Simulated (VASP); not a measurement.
# Si5Ge7 (P1) in VASP: relaxation of cell and atoms with PBE

Aim: the relaxation of cell and atoms of Si5Ge7 with PBE.

Program: VASP 6.6.1. These are calculated values, not measurements. Logs are shortened: lines on timing, memory, paths and dates and some standing lists are left out, and cuts for length are marked.

**1. The cell of the first run**

The typed cell holds 24 atoms: a = 7.897 Å, b = 7.897 Å, c = 9.672 Å, α = 90.00°, β = 90.00°, γ = 120.00°.

**2. Relaxation of cell and atoms, PBE**

Contents of INCAR:

```
PREC = Accurate
ENCUT = 600
EDIFF = 1E-7
ISMEAR = 0
SIGMA = 0.1
LREAL = Auto
LASPH = True
NELM = 80
ALGO = Normal
ISIF = 3
LWAVE = False
LCHARG = False
GGA = PE
IBRION = 2
NSW = 70
EDIFFG = -0.04
ISYM = 0
KPAR = 2
NCORE = 2
```

Contents of KPOINTS:

```
Automatic mesh
0
Gamma
  2 2 2
  0.5 0.5 0.5
```

Contents of POSCAR:

```
Si5Ge7
1.0
   -5.5841318000     -5.5841318000      0.0000000000
    0.0000000000      5.5841318000      5.5841318000
   -5.5841318000      5.5841318000     -5.5841318000
Si Ge
10 14
Direct
    0.9998312594      0.0035821613      0.0023562375
    0.8345465941      0.1690724386      0.6685956070
    0.3389884345      0.1697590075      0.6656125524
    0.1616027763      0.3354203282      0.3368063502
    0.4990257887      0.4993616711      0.0003057785
    0.8328282856      0.6662644216      0.6678685422
    0.8309206497      0.1671399123      0.9149309836
    0.3325434116      0.6659058311      0.9182307044
    0.6618789995      0.8301481723      0.5842777277
    0.5059225752      0.0014731891      0.2515998032
    0.5008669173      0.9972801737      0.9982690635
    0.6723172085      0.3352588097      0.3331019602
    0.0063217406      0.5002034702      0.0030597007
    0.3353699897      0.6669466328      0.6685540628
    0.6667376573      0.8331996255      0.3295749733
    0.1660951717      0.8294524991      0.3350673686
    0.3294539009      0.1628383505      0.9148740279
    0.6659022515      0.3283326493      0.5817216003
    0.1653315789      0.3350237785      0.5801811229
    0.5027140456      0.4977750531      0.2506658582
    0.0014016676      0.5019503964      0.2524213951
    0.8312260743      0.6639805201      0.9162581693
    0.1669819898      0.8310829259      0.5818917950
    0.9973482383      0.9951879009      0.2516500868
```

Potentials or basis: VASP PAW PBE potentials, release 64 (Si, Ge_d).

Started as:

```
$ cat potpaw_PBE.64/Si/POTCAR potpaw_PBE.64/Ge_d/POTCAR > POTCAR
$ mpirun -np 4 vasp_std > vasp.out
```

OUTCAR:

```text
PREC = Accurate
   ENCUT = 600
   EDIFF = 1E-7
   ISMEAR = 0
   LREAL = Auto
   LASPH = True
   NELM = 80
   ISIF = 3
   GGA = PE
   IBRION = 2
   NSW = 70
   EDIFFG = -0.04
   ISYM = 0

 ion  position               nearest neighbor table
   1  1.000  0.004  0.002-  17 2.41  24 2.41   7 2.43  22 2.47
   2  0.835  0.169  0.669-   7 2.38  18 2.40  19 2.42   9 2.46
   3  0.339  0.170  0.666-  18 2.38  17 2.41  23 2.45  19 2.46
   4  0.162  0.335  0.337-  19 2.35  21 2.38  24 2.47  20 2.48
   5  0.499  0.499  0.000-   8 2.41  22 2.41  20 2.42  17 2.45
   6  0.833  0.666  0.668-  22 2.40   9 2.43  23 2.43  18 2.46
[... 16 lines left out ...]
  23  0.167  0.831  0.582-  16 2.39  14 2.42   6 2.43   3 2.45
  24  0.997  0.995  0.252-  15 2.38   1 2.41  16 2.43   4 2.47

IMPORTANT INFORMATION: All symmetrisations will be switched off!
NOSYMM: (Re-)initialisation of all symmetry stuff for point group C_1.

----------------------------------------------------------------------------------------

                                     Primitive cell

  volume of cell :     522.3820

  direct lattice vectors                    reciprocal lattice vectors
    -5.584131800 -5.584131800  0.000000000    -0.119385912 -0.059692956  0.059692956
     0.000000000  5.584131800  5.584131800    -0.059692956  0.059692956  0.119385912
    -5.584131800  5.584131800 -5.584131800    -0.059692956  0.059692956 -0.059692956

  length of vectors
     7.897154926  7.897154926  9.671999994     0.146217283  0.146217283  0.103391232

  position of ions in fractional coordinates (direct lattice)
     0.999831259  0.003582161  0.002356238
     0.834546594  0.169072439  0.668595607
     0.338988435  0.169759007  0.665612552
     0.161602776  0.335420328  0.336806350
     0.499025789  0.499361671  0.000305778
     0.832828286  0.666264422  0.667868542
[... 16 lines left out ...]
     0.166981990  0.831082926  0.581891795
     0.997348238  0.995187901  0.251650087

  ion indices of the primitive-cell ions
   primitive index   ion index
                 1           1
                 2           2
                 3           3
                 4           4
                 5           5
                 6           6
[... 16 lines left out ...]
                23          23
                24          24

----------------------------------------------------------------------------------------

 KPOINTS: Automatic mesh

Automatic generation of k-mesh.
 Grid dimensions read from file:
 generate k-points for:    2    2    2

 Generating k-lattice:

  Cartesian coordinates                     Fractional coordinates (reciprocal lattice)
    -0.059692956 -0.029846478  0.029846478     0.500000000  0.000000000  0.000000000
    -0.029846478  0.029846478  0.059692956     0.000000000  0.500000000  0.000000000
    -0.029846478  0.029846478 -0.029846478     0.000000000  0.000000000  0.500000000

  Length of vectors
     0.073108642  0.073108642  0.051695616

  Shift w.r.t. Gamma in fractional coordinates (k-lattice)
     0.500000000  0.500000000  0.500000000

 Subroutine IBZKPT returns following result:
 ===========================================

 Found     12 irreducible k-points:

 Following reciprocal coordinates:
            Coordinates               Weight
  0.250000  0.250000  0.250000      2.000000
 -0.250000  0.500000  0.250000      2.000000
  0.500000  0.250000  0.250000      2.000000
 -0.250000 -0.250000  0.250000      2.000000
  0.250000  0.500000  0.250000      2.000000
  0.500000 -0.250000  0.250000      2.000000
 -0.250000  0.250000  0.250000      2.000000
 -0.250000  0.000000  0.250000      2.000000
  0.000000 -0.250000  0.250000      2.000000
  0.250000 -0.250000  0.250000      2.000000
  0.250000  0.000000  0.250000      2.000000
  0.000000  0.250000  0.250000      2.000000
   k-points           NKPTS =     12   k-points in BZ     NKDIM =     12   number of bands    NBANDS=    141
   number of dos      NEDOS =    301   number of ions     NIONS =     24
   total plane-waves  NPLWV = 327680
   dimension x,y,z NGX =    64 NGY =   64 NGZ =   80
   dimension x,y,z NGXF=   128 NGYF=  128 NGZF=  160
   ions per type =              10  14
   NGX,Y,Z   is equivalent  to a cutoff of  13.47, 13.47, 13.75 a.u.
   NGXF,Y,Z  is equivalent  to a cutoff of  26.95, 26.95, 27.50 a.u.
 SYSTEM =  unknown system
   PREC   = accura    normal or accurate (medium, high low for compatibility)
   ISTART =      0    job   : 0-new  1-cont  2-samecut
   ICHARG =      2    charge: 1-file 2-atom 10-const
   ISPIN  =      1    spin polarized calculation?
   LNONCOLLINEAR =      F non collinear calculations
   LSORBIT =      F    spin-orbit coupling
   LASPH  =      T    aspherical Exc in radial PAW
   ENCUT  =  600.0 eV  44.10 Ry    6.64 a.u.  15.77 15.77 19.32*2*pi/ulx,y,z
   NELM   =     80;   NELMIN=  2; NELMDL= -5     # of ELM steps
   EDIFF  = 0.1E-06   stopping-criterion for ELM
   LREAL  =      T    real-space projection
   EDIFFG = -.4E-01   stopping-criterion for IOM
   NSW    =     70    number of steps for IOM
   IBRION =      2    ionic relax: 0-MD 1-quasi-New 2-CG
   NFREE  =      1    steps in history (QN), initial steepest desc. (CG)
   ISIF   =      3    stress and relaxation
   ISYM   =      0    0-nonsym 1-usesym 2-fastsym
   POTIM  = 0.5000    time-step for ionic-motion
   TEBEG  =    0.0;   TEEND  =   0.0 temperature during run
   PSTRESS=    0.0 pullay stress
   NELECT =     236.0000    total number of electrons
   NUPDOWN=      -1.0000    fix difference up-down
   EMIN   =  10.00;   EMAX   =-10.00  energy-range for DOS
   EFERMI =   0.00;   METHOD = LEGACY
   ISMEAR =     0;   SIGMA  =   0.10  broadening in eV -4-tet -1-fermi 0-gaus
   EFERMI_NEDOS =   21; number of points for ismear=-14 and -15
   IALGO  =     38    algorithm
   IMIX   =      4    mixing-type and parameters
     AMIX     =   0.40;   BMIX     =  1.00
     AMIX_MAG =   1.60;   BMIX_MAG =  1.00
  volume/ion in A,a.u.               =      21.77       146.88
  Fermi-wavevector in a.u.,A,eV,Ry     =   1.256173  2.373823 21.469590  1.577970
  Thomas-Fermi vector in A             =   2.389894
   LORBIT       =      0    0 simple, 1 ext, 2 COOP (PROOUT), +10 PAW based schemes
   GGA     = PE    functional components
   LHFCALC =     F    Hartree Fock is set to
   AEXX    =    0.0000 exact exchange contribution
   IVDW    =     0    specifies the selected vdW correction
   LEPSILON=     F    determine dielectric tensor
   LRPA    =     F    only Hartree local field effects (RPA)
 conjugate gradient relaxation of ions
 non-spin polarized calculation
 Gauss-broadening in eV      SIGMA  =   0.10
  energy-cutoff  :      600.00
  volume of cell :      522.38
 maximum number of plane-waves:     17442
   NGX = 31   NGY = 31   NGZ = 39

--------------------------------------- Ionic step        1  -------------------------------------------

 number of electron     236.0000006 magnetization

 Free energy of the ion-electron system (eV)
  ---------------------------------------------------
  ext. energy  EPLUGINS =         0.00000000
  ---------------------------------------------------
  free energy    TOTEN  =      -116.96986647 eV

  energy without entropy =     -116.96986646  energy(sigma->0) =     -116.96986647

------------------------ aborting loop because EDIFF is reached ----------------------------------------

  FORCE on cell =-STRESS in cart. coord.  units (eV):
  Direction    XX          YY          ZZ          XY          YZ          ZX
  --------------------------------------------------------------------------------------
  -------------------------------------------------------------------------------------
  Total        5.6300071      5.6182295      5.6657633     -0.0614532     -2.2936839      1.1642733
  in kB       17.2675727     17.2314500     17.3772389     -0.1884806     -7.0348673      3.5708968
  external PRESSURE =      17.2920872 kB  Pullay stress =       0.0000000 kB
[... 155 lines left out ...]
  FREE ENERGIE OF THE ION-ELECTRON SYSTEM (eV)
  ---------------------------------------------------
  free  energy   TOTEN  =      -117.3926265132 eV

  energy  without entropy=     -117.3926265130  energy(sigma->0) =     -117.39262651

[... ionic steps 4 to 9 ...]

--------------------------------------- Ionic step       10  -------------------------------------------

 number of electron     235.9999999 magnetization

------------------------ aborting loop because EDIFF is reached ----------------------------------------

  FORCE on cell =-STRESS in cart. coord.  units (eV):
  Direction    XX          YY          ZZ          XY          YZ          ZX
  --------------------------------------------------------------------------------------
  -------------------------------------------------------------------------------------
  Total       -0.0928259     -0.0981116     -0.0941522      0.0239677     -0.0208775      0.0057933
  in kB       -0.2786854     -0.2945545     -0.2826674      0.0719569     -0.0626791      0.0173928
  external PRESSURE =      -0.2853024 kB  Pullay stress =       0.0000000 kB
[... 101 lines left out ...]
  energy  without entropy=     -117.4830038648  energy(sigma->0) =     -117.48300387

--------------------------------------- Ionic step       12  -------------------------------------------

 number of electron     236.0000005 magnetization

 Free energy of the ion-electron system (eV)
  ---------------------------------------------------
  ext. energy  EPLUGINS =         0.00000000
  ---------------------------------------------------
  free energy    TOTEN  =      -117.48400402 eV

  energy without entropy =     -117.48400401  energy(sigma->0) =     -117.48400401

 E-fermi :   5.1923     XC(G=0):  -9.5987

 val. band max:        4.7841267000   @ k =  -0.2500   0.0000   0.2500
 cond. band min:       5.6041266409   @ k =   0.2500   0.0000   0.2500
 fundamental gap:      0.8199999409
 Fermi energy:         5.1922765322

 k-point     1 :       0.2500    0.2500    0.2500
  band No.  band energies     occupation
      1     -19.5578      2.00000
      2     -19.5552      2.00000
      3     -19.5535      2.00000
      4     -19.5455      2.00000
      5     -19.5335      2.00000
      6     -19.5251      2.00000
[... 1585 lines left out ...]
    129       7.1759      0.00000
    130       7.2299      0.00000
 [bands above 130 left out]

------------------------ aborting loop because EDIFF is reached ----------------------------------------

  FORCE on cell =-STRESS in cart. coord.  units (eV):
  Direction    XX          YY          ZZ          XY          YZ          ZX
  --------------------------------------------------------------------------------------
  -------------------------------------------------------------------------------------
  Total        0.0656331      0.0604341      0.0637897     -0.0017254      0.0173239     -0.0039494
  in kB        0.1971934      0.1815732      0.1916551     -0.0051840      0.0520493     -0.0118658
  external PRESSURE =       0.1901406 kB  Pullay stress =       0.0000000 kB
[... 39 lines left out ...]
  FREE ENERGIE OF THE ION-ELECTRON SYSTEM (eV)
  ---------------------------------------------------
  free  energy   TOTEN  =      -117.4840040152 eV

  energy  without entropy=     -117.4840040140  energy(sigma->0) =     -117.48400401

 reached required accuracy - stopping structural energy minimisation
```

It took 36 min on 4 MPI ranks of Oxide Virtual Turin-like, shared host; peak memory 0.65 GiB.

Results:

* Free energy: -117.4840 eV
* Relaxed volume: 22.22 Å³/atom
* Relaxed cell: a = 7.939 Å, b = 7.938 Å, c = 9.769 Å, α = 89.99°, β = 90.02°, γ = 119.98°
* Space group after relaxing (to 0.1 Å): P1 (No. 1)
* Energy gained by relaxing: 21.4 meV/atom
* Ionic steps: 12
* Pressure after relaxing: 0.0 GPa
* Largest force after relaxing: 0.030 eV/Å
* Band gap on the k mesh: 0.82 eV (least direct gap 1.17 eV)

Forces in eV/Å, atoms in the order of the input:
```
Si  -0.005 -0.007  0.004
Si   0.009 -0.001  0.000
Si  -0.012  0.002 -0.013
Si  -0.001  0.010  0.004
Si  -0.010  0.022  0.000
Si  -0.005 -0.001  0.007
Si   0.002 -0.006  0.003
Si   0.004  0.016 -0.004
Si  -0.007 -0.003 -0.002
Si  -0.011  0.015 -0.005
Ge  -0.015 -0.006 -0.020
Ge   0.009  0.002 -0.010
Ge   0.001 -0.009 -0.004
Ge   0.005 -0.011  0.013
Ge   0.007  0.017  0.014
Ge   0.015 -0.006 -0.015
Ge  -0.022  0.012  0.001
Ge   0.010  0.004  0.000
Ge   0.017 -0.023  0.009
Ge  -0.015  0.003 -0.008
Ge   0.005 -0.006 -0.002
Ge   0.010 -0.008  0.000
Ge   0.016 -0.013  0.018
Ge  -0.006 -0.002  0.010
```

Step by step:
```csv
step,energy change (eV),largest force (eV/Å),pressure (GPa),volume (Å³)
1,0.0000,1.0477,1.73,522.38
2,-0.4227,0.3475,-0.89,540.33
3,-0.4228,0.3490,-0.86,540.06
4,-0.4954,0.2152,-0.01,533.51
5,-0.4956,0.2129,0.03,533.10
6,-0.5072,0.0968,0.10,532.67
7,-0.5084,0.0865,0.13,532.48
8,-0.5114,0.0621,-0.06,533.87
9,-0.5114,0.0628,-0.06,533.93
10,-0.5128,0.0420,-0.03,533.66
11,-0.5131,0.0446,0.00,533.48
12,-0.5141,0.0303,0.02,533.26
```

Final structure:
```
Si Ge
1.0
    -5.61403   -5.61398    0.00188
    -0.00080    5.61291    5.61275
    -5.63938    5.64117   -5.64015
Si Ge
10 14
Direct
  0.99702 0.00226 0.99801
  0.83206 0.16089 0.66981
  0.33317 0.16710 0.66810
  0.16647 0.33143 0.33423
  0.49742 0.50046 0.99938
  0.83038 0.66876 0.66673
  0.83490 0.16299 0.91337
  0.33723 0.66438 0.91805
  0.67070 0.83549 0.58606
  0.50258 0.99945 0.24947
  0.50304 0.99783 0.00047
  0.66523 0.32859 0.33368
  0.00248 0.49662 0.99571
  0.33871 0.66784 0.67024
  0.66547 0.83444 0.33713
  0.17251 0.83705 0.33230
  0.33006 0.16762 0.91599
  0.66702 0.33186 0.58840
  0.16424 0.32839 0.58337
  0.49531 0.49731 0.24825
  0.00346 0.49742 0.24992
  0.83046 0.66907 0.91565
  0.16525 0.83547 0.58714
  0.00098 0.00389 0.24642
```

Caveat: a shifted mesh leaves out Γ, where band edges can lie.
